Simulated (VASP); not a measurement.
# Ca2ZrN2 (I4/mmm) in VASP: single point with PBE

Aim: the single point of Ca2ZrN2 with PBE.

All numbers are computed with VASP 6.6.1; they aren't measurements. Logs are shortened: lines on timing, memory, paths and dates and some standing lists are left out, and cuts for length are marked.

## Step 1: The cell of the first run

It takes space group I4/mmm (No. 139, tetragonal). Conventional cell: a = 4.301 Å, b = 4.301 Å, c = 11.016 Å, α = 90.00°, β = 90.00°, γ = 90.00°. Within 3.4 Å of Ca (site symmetry 4mm) lie 4 N at 2.57 Å and 1 Ca at 2.83 Å and 4 Zr at 3.35 Å. Within 2.8 Å of Zr (site symmetry 4/mmm) lie 4 N at 2.15 Å. N (site symmetry mmm) has 2 Zr at 2.15 Å and 4 Ca at 2.57 Å within 2.8 Å.

The cell was generated, and may not be a known phase.

## Step 2: Single point, PBE

File INCAR:

```
SYSTEM = Ca2ZrN2
ALGO = Normal
EDIFF = 1E-6
ENCUT = 600
GGA = PE
GGA_COMPAT = .False.
ISIF = 2
ISMEAR = 0
LASPH = .True.
LCHARG = .False.
LREAL = .False.
LWAVE = .False.
NBANDS = 29
NELM = 120
PREC = Accurate
SIGMA = 0.15
```

File KPOINTS:

```
k-points
0
Gamma
  5 5 5
  0 0 0
```

File POSCAR:

```
Ca2ZrN2
1.0
   -2.1504147353      2.1504147353      5.5081233792
    2.1504147353     -2.1504147353      5.5081233792
    2.1504147353      2.1504147353     -5.5081233792
Ca Zr N
2 1 2
Direct
    0.3714367537      0.3714367537      0.0000000000
    0.6285632463      0.6285632463      0.0000000000
    0.0000000000      0.0000000000      0.0000000000
    0.5000000000      0.0000000000      0.5000000000
    0.0000000000      0.5000000000      0.5000000000
```

Potentials or basis: VASP PAW PBE potentials, release 64 (Ca_sv, Zr_sv, N).

Started as:

```console
$ cat potpaw_PBE.64/Ca_sv/POTCAR potpaw_PBE.64/Zr_sv/POTCAR potpaw_PBE.64/N/POTCAR > POTCAR
$ mpirun -np 1 vasp_std > vasp.out
```

OUTCAR:

```text
SYSTEM = Ca2ZrN2
   EDIFF = 1E-6
   ENCUT = 600
   GGA = PE
   ISIF = 2
   ISMEAR = 0
   LASPH = .True.
   LREAL = .False.
   NELM = 120
   PREC = Accurate

 ion  position               nearest neighbor table
   1  0.371  0.371  0.000-   2 2.83   3 3.35   3 3.35   3 3.35   3 3.35
   2  0.629  0.629  0.000-   1 2.83   3 3.35   3 3.35   3 3.35   3 3.35
   3  0.000  0.000  0.000-   4 2.15   5 2.15   5 2.15   4 2.15   2 3.35   2 3.35   2 3.35   1 3.35
                             2 3.35   1 3.35   1 3.35   1 3.35
   4  0.500  0.000  0.500-   3 2.15   3 2.15
   5  0.000  0.500  0.500-   3 2.15   3 2.15

  LATTYP: Found a body centered tetragonal cell.
 ALAT       =     4.3008294706
 C/A-ratio  =     2.5614237518

  Lattice vectors:

 A1 = (  -2.1504147353,   2.1504147353,   5.5081233792)
 A2 = (   2.1504147353,  -2.1504147353,   5.5081233792)
 A3 = (   2.1504147353,   2.1504147353,  -5.5081233792)

Analysis of symmetry for initial positions (statically):
=====================================================================
 Subroutine PRICEL returns:
 Original cell was already a primitive cell.

 Routine SETGRP: Setting up the symmetry group for a
 body centered tetragonal supercell.

 Subroutine GETGRP returns: Found 16 space group operations
 (whereof 16 operations were pure point group operations)
 out of a pool of 16 trial point group operations.

The static configuration has the point symmetry D_4h.

Analysis of symmetry for dynamics (positions and initial velocities):
=====================================================================
 Subroutine PRICEL returns:
 Original cell was already a primitive cell.

 Routine SETGRP: Setting up the symmetry group for a
 body centered tetragonal supercell.

 Subroutine GETGRP returns: Found 16 space group operations
 (whereof 16 operations were pure point group operations)
 out of a pool of 16 trial point group operations.

The dynamic configuration has the point symmetry D_4h.

 Subroutine INISYM returns: Found 16 space group operations
 (whereof 16 operations are pure point group operations),
 and found     1 'primitive' translations

----------------------------------------------------------------------------------------

                                     Primitive cell

  volume of cell :     101.8845

  direct lattice vectors                    reciprocal lattice vectors
    -2.150414735  2.150414735  5.508123379     0.000000000  0.232513288  0.090775018
     2.150414735 -2.150414735  5.508123379     0.232513288  0.000000000  0.090775018
     2.150414735  2.150414735 -5.508123379     0.232513288  0.232513288  0.000000000

  length of vectors
     6.291898778  6.291898778  6.291898778     0.249604753  0.249604753  0.328823445

  position of ions in fractional coordinates (direct lattice)
     0.371436754  0.371436754  0.000000000
     0.628563246  0.628563246  0.000000000
     0.000000000  0.000000000  0.000000000
     0.500000000  0.000000000  0.500000000
     0.000000000  0.500000000  0.500000000

  ion indices of the primitive-cell ions
   primitive index   ion index
                 1           1
                 2           2
                 3           3
                 4           4
                 5           5

----------------------------------------------------------------------------------------

 KPOINTS: k-points

Automatic generation of k-mesh.
 Grid dimensions read from file:
 generate k-points for:    5    5    5

 Generating k-lattice:

  Cartesian coordinates                     Fractional coordinates (reciprocal lattice)
     0.000000000  0.046502658  0.018155004     0.200000000 -0.000000000  0.000000000
     0.046502658  0.000000000  0.018155004    -0.000000000  0.200000000  0.000000000
     0.046502658  0.046502658  0.000000000     0.000000000  0.000000000  0.200000000

  Length of vectors
     0.049920951  0.049920951  0.065764689

  Shift w.r.t. Gamma in fractional coordinates (k-lattice)
     0.000000000  0.000000000  0.000000000

 Subroutine IBZKPT returns following result:
 ===========================================

 Found     18 irreducible k-points:

 Following reciprocal coordinates:
            Coordinates               Weight
  0.000000  0.000000  0.000000      1.000000
  0.200000 -0.000000  0.000000      8.000000
  0.400000 -0.000000  0.000000      8.000000
  0.200000  0.200000  0.000000      8.000000
  0.400000  0.200000  0.000000     16.000000
 -0.400000  0.200000 -0.000000     16.000000
[... 10 lines left out ...]
 -0.400000  0.400000  0.400000      4.000000
 -0.400000 -0.400000  0.400000      2.000000
   k-points           NKPTS =     18   k-points in BZ     NKDIM =     18   number of bands    NBANDS=     29
   number of dos      NEDOS =    301   number of ions     NIONS =      5
   total plane-waves  NPLWV = 125000
   dimension x,y,z NGX =    50 NGY =   50 NGZ =   50
   dimension x,y,z NGXF=   100 NGYF=  100 NGZF=  100
   ions per type =               2   1   2
   NGX,Y,Z   is equivalent  to a cutoff of  13.21, 13.21, 13.21 a.u.
   NGXF,Y,Z  is equivalent  to a cutoff of  26.42, 26.42, 26.42 a.u.
 SYSTEM =  Ca2ZrN2
   PREC   = accura    normal or accurate (medium, high low for compatibility)
   ISTART =      0    job   : 0-new  1-cont  2-samecut
   ICHARG =      2    charge: 1-file 2-atom 10-const
   ISPIN  =      1    spin polarized calculation?
   LNONCOLLINEAR =      F non collinear calculations
   LSORBIT =      F    spin-orbit coupling
   LASPH  =      T    aspherical Exc in radial PAW
   ENCUT  =  600.0 eV  44.10 Ry    6.64 a.u.  12.57 12.57 12.57*2*pi/ulx,y,z
   NELM   =    120;   NELMIN=  2; NELMDL= -5     # of ELM steps
   EDIFF  = 0.1E-05   stopping-criterion for ELM
   LREAL  =      F    real-space projection
   EDIFFG = 0.1E-04   stopping-criterion for IOM
   NSW    =      0    number of steps for IOM
   IBRION =     -1    ionic relax: 0-MD 1-quasi-New 2-CG
   NFREE  =      0    steps in history (QN), initial steepest desc. (CG)
   ISIF   =      2    stress and relaxation
   ISYM   =      2    0-nonsym 1-usesym 2-fastsym
   POTIM  = 0.5000    time-step for ionic-motion
   TEBEG  =    0.0;   TEEND  =   0.0 temperature during run
   PSTRESS=    0.0 pullay stress
   NELECT =      42.0000    total number of electrons
   NUPDOWN=      -1.0000    fix difference up-down
   EMIN   =  10.00;   EMAX   =-10.00  energy-range for DOS
   EFERMI =   0.00;   METHOD = LEGACY
   ISMEAR =     0;   SIGMA  =   0.15  broadening in eV -4-tet -1-fermi 0-gaus
   EFERMI_NEDOS =   21; number of points for ismear=-14 and -15
   IALGO  =     38    algorithm
   IMIX   =      4    mixing-type and parameters
     AMIX     =   0.40;   BMIX     =  1.00
     AMIX_MAG =   1.60;   BMIX_MAG =  1.00
  volume/ion in A,a.u.               =      20.38       137.51
  Fermi-wavevector in a.u.,A,eV,Ry     =   1.218396  2.302435 20.197705  1.484489
  Thomas-Fermi vector in A             =   2.353684
   LORBIT       =      0    0 simple, 1 ext, 2 COOP (PROOUT), +10 PAW based schemes
   GGA     = PE    functional components
   LHFCALC =     F    Hartree Fock is set to
   AEXX    =    0.0000 exact exchange contribution
   IVDW    =     0    specifies the selected vdW correction
   LEPSILON=     F    determine dielectric tensor
   LRPA    =     F    only Hartree local field effects (RPA)
 non-spin polarized calculation
 Gauss-broadening in eV      SIGMA  =   0.15
  energy-cutoff  :      600.00
  volume of cell :      101.88
 maximum number of plane-waves:      3447
 NGX is ok and might be reduce to    50

 number of electron      41.9999998 magnetization

 Free energy of the ion-electron system (eV)
  ---------------------------------------------------
  ext. energy  EPLUGINS =         0.00000000
  ---------------------------------------------------
  free energy    TOTEN  =       -33.72898178 eV

  energy without entropy =      -33.72876173  energy(sigma->0) =      -33.72887176

 E-fermi :   4.4174     XC(G=0):  -9.4226

 val. band max:        4.1098758336   @ k =   0.4000   0.4000   0.0000
 cond. band min:       4.7358267732   @ k =  -0.4000   0.4000   0.2000
 fundamental gap:      0.6259509396
 Fermi energy:         4.4174231066

 k-point     1 :       0.0000    0.0000    0.0000
  band No.  band energies     occupation
      1     -44.0619      2.00000
      2     -36.4838      2.00000
      3     -36.3809      2.00000
      4     -22.2711      2.00000
      5     -22.1644      2.00000
      6     -22.1644      2.00000
[... 21 lines left out ...]
     28       8.1556      0.00000
     29       8.3397      0.00000

 k-point     2 :       0.2000   -0.0000    0.0000
  band No.  band energies     occupation
      1     -44.0613      2.00000
      2     -36.4824      2.00000
      3     -36.3814      2.00000
      4     -22.2704      2.00000
      5     -22.2002      2.00000
      6     -22.1613      2.00000
[... 21 lines left out ...]
     28       8.2517      0.00000
     29       8.5194      0.00000

 k-point     3 :       0.4000   -0.0000    0.0000
  band No.  band energies     occupation
      1     -44.0603      2.00000
      2     -36.4800      2.00000
      3     -36.3822      2.00000
      4     -22.2694      2.00000
      5     -22.2569      2.00000
      6     -22.1563      2.00000
[... 21 lines left out ...]
     28       8.4149      0.00000
     29       8.9464      0.00000

 k-point     4 :       0.2000    0.2000    0.0000
  band No.  band energies     occupation
      1     -44.0607      2.00000
      2     -36.4805      2.00000
      3     -36.3822      2.00000
      4     -22.2691      2.00000
      5     -22.2007      2.00000
      6     -22.1963      2.00000
[... 405 lines left out ...]
     28       8.0916      0.00000
     29       8.0916      0.00000

 k-point    17 :      -0.4000    0.4000    0.4000
  band No.  band energies     occupation
      1     -44.0613      2.00000
      2     -36.4780      2.00000
      3     -36.3859      2.00000
      4     -22.2702      2.00000
      5     -22.2003      2.00000
      6     -22.1614      2.00000
[... 21 lines left out ...]
     28       7.9897      0.00000
     29       8.3099      0.00000

 k-point    18 :      -0.4000   -0.4000    0.4000
  band No.  band energies     occupation
      1     -44.0619      2.00000
      2     -36.4784      2.00000
      3     -36.3864      2.00000
      4     -22.2708      2.00000
      5     -22.1645      2.00000
      6     -22.1645      2.00000
[... 21 lines left out ...]
     28       8.0032      0.00000
     29       8.0032      0.00000

------------------------ aborting loop because EDIFF is reached ----------------------------------------

  FORCE on cell =-STRESS in cart. coord.  units (eV):
  Direction    XX          YY          ZZ          XY          YZ          ZX
  --------------------------------------------------------------------------------------
  -------------------------------------------------------------------------------------
  Total        0.4721817      0.4721817      0.1345052      0.0000000     -0.0000000      0.0000000
  in kB        7.4252600      7.4252600      2.1151526      0.0000000     -0.0000000      0.0000000
  external PRESSURE =       5.6552242 kB  Pullay stress =       0.0000000 kB

 VOLUME and BASIS-vectors are now :
 -----------------------------------------------------------------------------
  energy-cutoff  :      600.00
  volume of cell :      101.88
      direct lattice vectors                 reciprocal lattice vectors
    -2.150414735  2.150414735  5.508123379     0.000000000  0.232513288  0.090775018
     2.150414735 -2.150414735  5.508123379     0.232513288  0.000000000  0.090775018
     2.150414735  2.150414735 -5.508123379     0.232513288  0.232513288  0.000000000

 POSITION                                       TOTAL-FORCE (eV/Angst)
 -----------------------------------------------------------------------------------
      0.00000      0.00000      4.09184         0.000000      0.000000     -0.036272
      0.00000      0.00000      6.92441        -0.000000     -0.000000      0.036272
      0.00000      0.00000      0.00000         0.000000      0.000000      0.000000
      0.00000      2.15041      0.00000         0.000000      0.000000      0.000000
      2.15041      0.00000      0.00000         0.000000      0.000000      0.000000
 -----------------------------------------------------------------------------------
    total drift:                                0.000000      0.000000     -0.000000

  FREE ENERGIE OF THE ION-ELECTRON SYSTEM (eV)
  ---------------------------------------------------
  free  energy   TOTEN  =       -33.7289817821 eV

  energy  without entropy=      -33.7287617344  energy(sigma->0) =      -33.72887176
```

It took 2.1 min on 1 thread of Intel Xeon 8481C, shared host; peak memory 0.38 GiB.

Results:

- Free energy: -33.7290 eV
- Pressure: 0.6 GPa
- Largest force: 0.036 eV/Å
- Band gap on the k mesh: 0.63 eV (least direct gap 0.68 eV)

Forces in eV/Å, atoms in the order of the input:
```
Ca   0.000  0.000 -0.036
Ca   0.000  0.000  0.036
Zr   0.000  0.000  0.000
N    0.000  0.000  0.000
N    0.000  0.000  0.000
```

Stress tensor (GPa, compression positive):
```
0.74 0.00 0.00
0.00 0.74 0.00
0.00 0.00 0.21
```

Levels at points of the mesh, in eV from the valence-band top:
```
           k point  band 17  band 18  band 19  band 20  band 21  band 22  band 23  band 24  band 25  band 26
(0.00, 0.00, 0.00)    -2.42    -2.08    -1.93    -0.09    -0.09     1.12     1.63     1.63     2.90     3.79
```

A k mesh can miss the band edges.
